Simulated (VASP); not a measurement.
# NiPt (R-3m) in VASP: notebook, part 2 of 2

VASP 6.6.1.

**3. Single point, LDA, collinear spin, ferromagnetic start**

INCAR

```
SYSTEM = NiPt
ALGO = Normal
EDIFF = 1E-7
ENCUT = 520
ISIF = 2
ISMEAR = -1
ISPIN = 2
LASPH = .TRUE.
LCHARG = .TRUE.
LELF = .TRUE.
LMAXMIX = 4
LORBIT = 11
LREAL = .FALSE.
LVHAR = .TRUE.
LWAVE = .FALSE.
MAGMOM = -0.7 -0.2
NBANDS = 21
NELM = 150
PREC = Accurate
SIGMA = 0.1
```

KPOINTS

```
k-points
0
G
  9 9 9
  0 0 0
```

POSCAR

```
NiPt
1.0
    1.3535998424      0.7815012334      4.2296453483
   -1.3535998424      0.7815012334      4.2296453483
    0.0000000000     -1.5630024668      4.2296453483
Ni Pt
1 1
Direct
    0.0000000000      0.0000000000      0.0000000000
    0.5000000000      0.5000000000      0.5000000000
```

Potentials or basis: VASP PAW LDA potentials, release 64 (Ni, Pt).

Run with:

```
$ cat potpaw_LDA.64/Ni/POTCAR potpaw_LDA.64/Pt/POTCAR > POTCAR
$ mpirun -np 1 vasp_std > vasp.out
```

OUTCAR:

```text
SYSTEM = NiPt
   EDIFF = 1E-7
   ENCUT = 520
   ISIF = 2
   ISMEAR = -1
   ISPIN = 2
   LASPH = .TRUE.
   LORBIT = 11
   LREAL = .FALSE.
   NELM = 150
   PREC = Accurate

 ion  position               nearest neighbor table
   1  0.000  0.000  0.000-   2 2.63   2 2.63   2 2.63   2 2.63   2 2.63   2 2.63
   2  0.500  0.500  0.500-   1 2.63   1 2.63   1 2.63   1 2.63   1 2.63   1 2.63

  LATTYP: Found a trigonal (rhomboedric) cell.
 ALAT       =     4.5091990956
 COS(alpha) =     0.8197763573

  Lattice vectors:

 A1 = (   1.3535998424,   0.7815012334,   4.2296453483)
 A2 = (  -1.3535998424,   0.7815012334,   4.2296453483)
 A3 = (   0.0000000000,  -1.5630024668,   4.2296453483)

Analysis of symmetry for initial positions (statically):
=====================================================================
 Subroutine PRICEL returns:
 Original cell was already a primitive cell.

 Routine SETGRP: Setting up the symmetry group for a
 trigonal (rhombohedral) supercell.

 Subroutine GETGRP returns: Found 12 space group operations
 (whereof 12 operations were pure point group operations)
 out of a pool of 12 trial point group operations.

The static configuration has the point symmetry D_3d.

Analysis of symmetry for dynamics (positions and initial velocities):
=====================================================================
 Subroutine PRICEL returns:
 Original cell was already a primitive cell.

 Routine SETGRP: Setting up the symmetry group for a
 trigonal (rhombohedral) supercell.

 Subroutine GETGRP returns: Found 12 space group operations
 (whereof 12 operations were pure point group operations)
 out of a pool of 12 trial point group operations.

The dynamic configuration has the point symmetry D_3d.

Analysis of structural, dynamic, and magnetic symmetry:
=====================================================================
 Subroutine PRICEL returns:
 Original cell was already a primitive cell.

 Routine SETGRP: Setting up the symmetry group for a
 trigonal (rhombohedral) supercell.

[... 148 lines left out ...]
  free energy    TOTEN  =       -14.15354186 eV

  energy without entropy =      -14.04951164  energy(sigma->0) =      -14.10152675

 E-fermi :   9.8169     XC(G=0): -13.4366

 val. band max:        9.8133052406   @ k =  -0.3333  -0.4444   0.2222
 cond. band min:       9.8197301450   @ k =  -0.3333  -0.3333   0.1111
 fundamental gap:      0.0064249044
 Fermi energy:         9.8168767674

 spin component 1

 k-point     1 :       0.0000    0.0000    0.0000
  band No.  band energies     occupation
      1       0.1304      1.00000
      2       3.5636      1.00000
      3       5.9995      1.00000
      4       5.9995      1.00000
      5       7.6438      1.00000
      6       7.6438      1.00000
[... 565 lines left out ...]
     20      31.2262      0.00000
     21      33.3580      0.00000

 [... further k-points ...]

 spin component 2

 k-point     1 :       0.0000    0.0000    0.0000
  band No.  band energies     occupation
      1       0.0936      1.00000
      2       3.4573      1.00000
      3       5.8877      1.00000
      4       5.8877      1.00000
      5       7.2604      1.00000
      6       7.2604      1.00000
[... 565 lines left out ...]
     20      31.1348      0.00000
     21      33.2853      0.00000

 [... further k-points ...]

------------------------ aborting loop because EDIFF is reached ----------------------------------------

  FORCE on cell =-STRESS in cart. coord.  units (eV):
  Direction    XX          YY          ZZ          XY          YZ          ZX
  --------------------------------------------------------------------------------------
  -------------------------------------------------------------------------------------
  Total       -2.2691461     -2.2691461     -2.0718718      0.0000000      0.0000000     -0.0000000
  in kB     -135.4246987   -135.4246987   -123.6511867      0.0000000      0.0000000     -0.0000000
  external PRESSURE =    -131.5001947 kB  Pullay stress =       0.0000000 kB

 VOLUME and BASIS-vectors are now :
 -----------------------------------------------------------------------------
  energy-cutoff  :      520.00
  volume of cell :       26.85
      direct lattice vectors                 reciprocal lattice vectors
     1.353599842  0.781501233  4.229645348     0.369385386  0.213264752  0.078808814
    -1.353599842  0.781501233  4.229645348    -0.369385386  0.213264752  0.078808814
     0.000000000 -1.563002467  4.229645348     0.000000000 -0.426529504  0.078808814

 POSITION                                       TOTAL-FORCE (eV/Angst)
 -----------------------------------------------------------------------------------
      0.00000      0.00000      0.00000        -0.000000      0.000000      0.000000
      0.00000      0.00000      6.34447         0.000000      0.000000     -0.000000
 -----------------------------------------------------------------------------------
    total drift:                                0.000000      0.000000      0.000000

  FREE ENERGIE OF THE ION-ELECTRON SYSTEM (eV)
  ---------------------------------------------------
  free  energy   TOTEN  =       -14.1535418563 eV

  energy  without entropy=      -14.0495116354  energy(sigma->0) =      -14.10152675

 total charge

# of ion       s       p       d       tot
------------------------------------------
    1        0.426   0.418   8.330   9.174
    2        0.699   0.657   8.035   9.391
--------------------------------------------------
tot          1.125   1.075  16.365  18.565

 magnetization (x)

# of ion       s       p       d       tot
------------------------------------------
    1        0.003   0.007  -0.672  -0.662
    2        0.002   0.012  -0.180  -0.166
--------------------------------------------------
tot          0.005   0.019  -0.852  -0.827
```

OSZICAR:

```text
N       E                     dE             d eps       ncg     rms          rms(c)
DAV:   1     0.106480645042E+03    0.10648E+03   -0.89610E+03  7572   0.111E+03
DAV:   2    -0.102840312703E+02   -0.11676E+03   -0.10705E+03  7480   0.242E+02
DAV:   3    -0.154886831427E+02   -0.52047E+01   -0.50339E+01  8358   0.543E+01
DAV:   4    -0.155589800278E+02   -0.70297E-01   -0.70241E-01  8212   0.563E+00
DAV:   5    -0.155609184738E+02   -0.19384E-02   -0.19384E-02  8597   0.997E-01    0.160E+01
DAV:   6    -0.160091240179E+02   -0.44821E+00   -0.83613E+00  8165   0.568E+01    0.156E+01
DAV:   7    -0.145508180213E+02    0.14583E+01   -0.65663E+00  9046   0.635E+01    0.111E+01
DAV:   8    -0.141592250879E+02    0.39159E+00   -0.11398E+00  9806   0.124E+01    0.213E+00
DAV:   9    -0.141572912352E+02    0.19339E-02   -0.45537E-02  9912   0.269E+00    0.162E+00
DAV:  10    -0.141538398916E+02    0.34513E-02   -0.11995E-02  9592   0.173E+00    0.487E-01
DAV:  11    -0.141535229252E+02    0.31697E-03   -0.31132E-03 10604   0.757E-01    0.118E-01
DAV:  12    -0.141535535155E+02   -0.30590E-04   -0.20847E-04 10581   0.136E-01    0.677E-02
DAV:  13    -0.141535436166E+02    0.98990E-05   -0.12863E-05 10684   0.355E-02    0.407E-02
DAV:  14    -0.141535419095E+02    0.17070E-05   -0.11258E-05  8712   0.442E-02    0.106E-02
DAV:  15    -0.141535418563E+02    0.53258E-07   -0.84641E-07  9485   0.117E-02
   1 F= -.14153542E+02 E0= -.14101527E+02  d E =-.104030E+00  mag=    -0.8210
```

Run time: 1.8 min. Hardware: 1 thread of Intel Xeon 6975P-C (Granite Rapids), shared host; peak memory 0.25 GiB.

What came out:

| Item | Value |
| --- | --- |
| Free energy | -14.1535 eV |
| Pressure | -13.2 GPa |
| Net moment | -0.82 μB per cell |
| Site moments | Ni -0.66; Pt -0.17 μB |
| Valence electrons inside the program's atomic spheres | Ni 9.17; Pt 9.39 |

Levels at points of the mesh, in eV from the Fermi level:
Spin up:
```csv
k point,band 8,band 9,band 10,band 11,band 12,band 13
"(0.00, 0.00, 0.00)",-0.71,-0.71,0.08,0.26,0.26,6.57
```
Spin down:
| k point | band 7 | band 8 | band 9 | band 10 | band 11 | band 12 | band 13 | band 14 | band 15 | band 16 |
| --- | --- | --- | --- | --- | --- | --- | --- | --- | --- | --- |
| (0.00, 0.00, 0.00) | -2.26 | -1.21 | -1.21 | -0.21 | -0.21 | 0.04 | 6.37 | 15.30 | 18.61 | 19.19 |

Caveat: the cell stands under tension; spin-orbit coupling is left out, which moves the levels of the heavy elements.

**4. Single point, LDA, non-collinear spin, typed start, spin-orbit coupling**

INCAR

```
SYSTEM = NiPt
PREC     = Accurate       ! precision mode
ENCUT    = 520            ! plane-wave cutoff, eV
EDIFF    = 1E-7           ! SCF threshold, eV
ISMEAR   = -1             ! smearing method
SIGMA    = 0.1            ! smearing width, eV
LREAL    = .FALSE.        ! projectors in reciprocal space
LASPH    = .TRUE.         ! aspherical terms in the spheres
NELM     = 150            ! most SCF steps
ALGO     = Normal         ! electronic algorithm
ISIF     = 2              ! what is computed and relaxed
LWAVE    = .FALSE.        ! write WAVECAR
LCHARG   = .FALSE.        ! write CHGCAR
MAGMOM   = 0 0 -0.7 0 0 -0.2 ! initial moments
LORBIT   = 11             ! projections on sites
LSORBIT  = .TRUE.         ! spin-orbit coupling
GGA_COMPAT= .FALSE.      
LORBMOM  = .TRUE.       
LMAXMIX  = 4              ! l up to which the mixer works
GGA      = CA             ! functional
NBANDS   = 32             ! bands
```

KPOINTS

```
regular mesh
0
G
  9 9 9
  0 0 0
```

POSCAR is that of step 3.

Potentials or basis: VASP PAW LDA potentials, release 64 (Ni, Pt).

Run with:

```
$ cat potpaw_LDA.64/Ni/POTCAR potpaw_LDA.64/Pt/POTCAR > POTCAR
$ mpirun -np 1 vasp_ncl > vasp.out
```

OUTCAR:

```text
SYSTEM = NiPt
   PREC = Accurate
   ENCUT = 520
   EDIFF = 1E-7
   ISMEAR = -1
   LREAL = .FALSE.
   LASPH = .TRUE.
   NELM = 150
   ISIF = 2
   LORBIT = 11
   LSORBIT = .TRUE.
   GGA = CA

 ion  position               nearest neighbor table
   1  0.000  0.000  0.000-   2 2.63   2 2.63   2 2.63   2 2.63   2 2.63   2 2.63
   2  0.500  0.500  0.500-   1 2.63   1 2.63   1 2.63   1 2.63   1 2.63   1 2.63

  LATTYP: Found a trigonal (rhomboedric) cell.
 ALAT       =     4.5091990956
 COS(alpha) =     0.8197763573

  Lattice vectors:

 A1 = (   1.3535998424,   0.7815012334,   4.2296453483)
 A2 = (  -1.3535998424,   0.7815012334,   4.2296453483)
 A3 = (   0.0000000000,  -1.5630024668,   4.2296453483)

Analysis of symmetry for initial positions (statically):
=====================================================================
 Subroutine PRICEL returns:
 Original cell was already a primitive cell.

 Routine SETGRP: Setting up the symmetry group for a
 trigonal (rhombohedral) supercell.

 Subroutine GETGRP returns: Found 12 space group operations
 (whereof 12 operations were pure point group operations)
 out of a pool of 12 trial point group operations.

The static configuration has the point symmetry D_3d.

Analysis of symmetry for dynamics (positions and initial velocities):
=====================================================================
 Subroutine PRICEL returns:
 Original cell was already a primitive cell.

 Routine SETGRP: Setting up the symmetry group for a
 trigonal (rhombohedral) supercell.

 Subroutine GETGRP returns: Found 12 space group operations
 (whereof 12 operations were pure point group operations)
 out of a pool of 12 trial point group operations.

The dynamic configuration has the point symmetry D_3d.

Analysis of structural, dynamic, and magnetic symmetry:
=====================================================================
 Subroutine PRICEL returns:
 Original cell was already a primitive cell.

 Routine SETGRP: Setting up the symmetry group for a
 trigonal (rhombohedral) supercell.

 Subroutine GETGRP returns: Found  6 space group operations
 (whereof  6 operations were pure point group operations)
 out of a pool of 12 trial point group operations.

The overall configuration has the point symmetry S_6 .

 Subroutine INISYM returns: Found  6 space group operations
 (whereof  6 operations are pure point group operations),
 and found     1 'primitive' translations

----------------------------------------------------------------------------------------

                                     Primitive cell

  volume of cell :      26.8457

  direct lattice vectors                    reciprocal lattice vectors
     1.353599842  0.781501233  4.229645348     0.369385386  0.213264752  0.078808814
    -1.353599842  0.781501233  4.229645348    -0.369385386  0.213264752  0.078808814
     0.000000000 -1.563002467  4.229645348     0.000000000 -0.426529504  0.078808814
[... 985 lines left out ...]

  FORCE on cell =-STRESS in cart. coord.  units (eV):
  Direction    XX          YY          ZZ          XY          YZ          ZX
  --------------------------------------------------------------------------------------
  -------------------------------------------------------------------------------------
  Total       -2.2231655     -2.2231655     -2.1497718      0.0000001      0.0000000     -0.0000000
  in kB     -132.6805338   -132.6805338   -128.3003302      0.0000054      0.0000000     -0.0000000
  external PRESSURE =    -131.2204659 kB  Pullay stress =       0.0000000 kB

 VOLUME and BASIS-vectors are now :
 -----------------------------------------------------------------------------
  energy-cutoff  :      520.00
  volume of cell :       26.85
      direct lattice vectors                 reciprocal lattice vectors
     1.353599842  0.781501233  4.229645348     0.369385386  0.213264752  0.078808814
    -1.353599842  0.781501233  4.229645348    -0.369385386  0.213264752  0.078808814
     0.000000000 -1.563002467  4.229645348     0.000000000 -0.426529504  0.078808814

 POSITION                                       TOTAL-FORCE (eV/Angst)
 -----------------------------------------------------------------------------------
      0.00000      0.00000      0.00000         0.000000     -0.000000     -0.000000
      0.00000      0.00000      6.34447        -0.000000      0.000000      0.000000
 -----------------------------------------------------------------------------------
    total drift:                                0.000000      0.000000      0.000000

  FREE ENERGIE OF THE ION-ELECTRON SYSTEM (eV)
  ---------------------------------------------------
  free  energy   TOTEN  =       -14.5496981258 eV

  energy  without entropy=      -14.4425636874  energy(sigma->0) =      -14.49613091

 orbital moment (x)

 # of ion     p       d       tot
 ----------------------------------------
  1         0.000   0.000   0.000
  2        -0.000  -0.000  -0.000
 ----------------------------------------
            0.000  -0.000  -0.000

 orbital moment (y)

 # of ion     p       d       tot
 ----------------------------------------
  1        -0.000  -0.000  -0.000
  2         0.000   0.000   0.000
 ----------------------------------------
            0.000  -0.000  -0.000

 orbital moment (z)

 # of ion     p       d       tot
 ----------------------------------------
  1        -0.000  -0.045  -0.045
  2         0.000  -0.022  -0.021
 ----------------------------------------
            0.000  -0.067  -0.066

 Spin-Orbit-Coupling matrix elements

 Ion:    1  E_soc:     -0.0137178
 l=   1
     0.0000000    -0.0005829    -0.0003609
    -0.0005829     0.0000000    -0.0005829
    -0.0003609    -0.0005829     0.0000000
 l=   2
     0.0000000    -0.0002604     0.0000000    -0.0002604    -0.0022900
    -0.0002604     0.0000000    -0.0007990    -0.0004027    -0.0002604
     0.0000000    -0.0007990     0.0000000    -0.0007990     0.0000000
    -0.0002604    -0.0004027    -0.0007990     0.0000000    -0.0002604
    -0.0022900    -0.0002604     0.0000000    -0.0002604     0.0000000
 l=   3
     0.0000000     0.0000000     0.0000000     0.0000000     0.0000000     0.0000000     0.0000000
     0.0000000     0.0000000     0.0000000     0.0000000     0.0000000     0.0000000     0.0000000
     0.0000000     0.0000000     0.0000000     0.0000000     0.0000000     0.0000000     0.0000000
     0.0000000     0.0000000     0.0000000     0.0000000     0.0000000     0.0000000     0.0000000
     0.0000000     0.0000000     0.0000000     0.0000000     0.0000000     0.0000000     0.0000000
     0.0000000     0.0000000     0.0000000     0.0000000     0.0000000     0.0000000     0.0000000
     0.0000000     0.0000000     0.0000000     0.0000000     0.0000000     0.0000000     0.0000000

 Ion:    2  E_soc:     -0.7798200
 l=   1
     0.0000000    -0.0361450    -0.0385283
    -0.0361450     0.0000000    -0.0361450
    -0.0385283    -0.0361450     0.0000000
 l=   2
     0.0000000    -0.0195151     0.0000000    -0.0195151    -0.0710513
    -0.0195151     0.0000000    -0.0548036    -0.0203728    -0.0195151
     0.0000000    -0.0548036     0.0000000    -0.0548036     0.0000000
    -0.0195151    -0.0203728    -0.0548036     0.0000000    -0.0195151
    -0.0710513    -0.0195151     0.0000000    -0.0195151     0.0000000
 l=   3
     0.0000000     0.0000000     0.0000000     0.0000000     0.0000000     0.0000000     0.0000000
     0.0000000     0.0000000     0.0000000     0.0000000     0.0000000     0.0000000     0.0000000
     0.0000000     0.0000000     0.0000000     0.0000000     0.0000000     0.0000000     0.0000000
     0.0000000     0.0000000     0.0000000     0.0000000     0.0000000     0.0000000     0.0000000
     0.0000000     0.0000000     0.0000000     0.0000000     0.0000000     0.0000000     0.0000000
     0.0000000     0.0000000     0.0000000     0.0000000     0.0000000     0.0000000     0.0000000
     0.0000000     0.0000000     0.0000000     0.0000000     0.0000000     0.0000000     0.0000000

 total charge

# of ion       s       p       d       tot
------------------------------------------
    1        0.426   0.420   8.333   9.178
    2        0.701   0.676   8.010   9.387
--------------------------------------------------
tot          1.126   1.096  16.343  18.565

 magnetization (x)

# of ion       s       p       d       tot
------------------------------------------
    1        0.000   0.000   0.000   0.000
    2        0.000   0.000   0.000   0.000
--------------------------------------------------
tot          0.000   0.000   0.000   0.000

 magnetization (y)

# of ion       s       p       d       tot
------------------------------------------
    1       -0.000   0.000   0.000  -0.000
    2        0.000   0.000   0.000   0.000
--------------------------------------------------
tot         -0.000   0.000   0.000  -0.000

 magnetization (z)

# of ion       s       p       d       tot
------------------------------------------
    1        0.003   0.007  -0.613  -0.604
    2        0.002   0.011  -0.159  -0.147
--------------------------------------------------
tot          0.005   0.018  -0.773  -0.751
```

It took 6 min on 1 thread of Intel Xeon 6975P-C (Granite Rapids), shared host; peak memory 0.4 GiB.

What came out:

```yaml
Free_energy: -14.5497 eV
Pressure: -13.1 GPa
Net_moment: 0.75 μB per cell
Valence_electrons_inside_the_program's_atomic_spheres: Ni 9.18; Pt 9.39
```

Moments on the atoms (μB; x, y, z):
```
Ni   0.00  0.00 -0.60
Pt   0.00  0.00 -0.15
```

Caveat: the cell stands under tension.
